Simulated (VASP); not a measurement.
Here is a VASP 6.6.1 calculation.

Contents of INCAR:

```
  PREC = Accurate
  ENCUT = 520
  EDIFF = 1E-6
  ISMEAR = 0
  SIGMA = 0.1
  LREAL = F
  LASPH = T
  NELM = 80
  ALGO = Normal
  ISIF = 2
  LWAVE = F
  LCHARG = F
  GGA = PE
  NBANDS = 19
```

Contents of KPOINTS:

```
regular mesh
0
Gamma
  6 4 4
```

Contents of POSCAR:

```
Be2Se
1.0
    3.5890647376      0.0000000000      0.0000000000
    1.3562780378      4.7292949374      0.0000000000
    1.4481770175      2.1046879184      5.2262245930
Be Se
4 2
Direct
    0.2371936428      0.1527756060      0.7809014279
    0.8136753203      0.3694315441      0.4943440345
    0.7628063572      0.8472243940      0.2190985721
    0.1863246797      0.6305684559      0.5056559655
    0.1572538933      0.1438023908      0.1913742218
    0.8427461067      0.8561976092      0.8086257782
```

Potentials or basis: VASP PAW PBE potentials, release 64 (Be, Se).

Launch:

```sh
$ cat potpaw_PBE.64/Be/POTCAR potpaw_PBE.64/Se/POTCAR > POTCAR
$ mpirun -np 1 vasp_std > vasp.out
```

(1) Estimate the band gap on the k mesh.

(2) What does it give for the pressure?

Answers

(1) zero (bands 10 and 11 overlap by 1.59 eV).

(2) 0.4 GPa.

The PBE single point behind this (6 atoms in its input) took 59 s on one MPI rank of AMD EPYC 9R45 (Zen 5). The host was shared with other jobs.
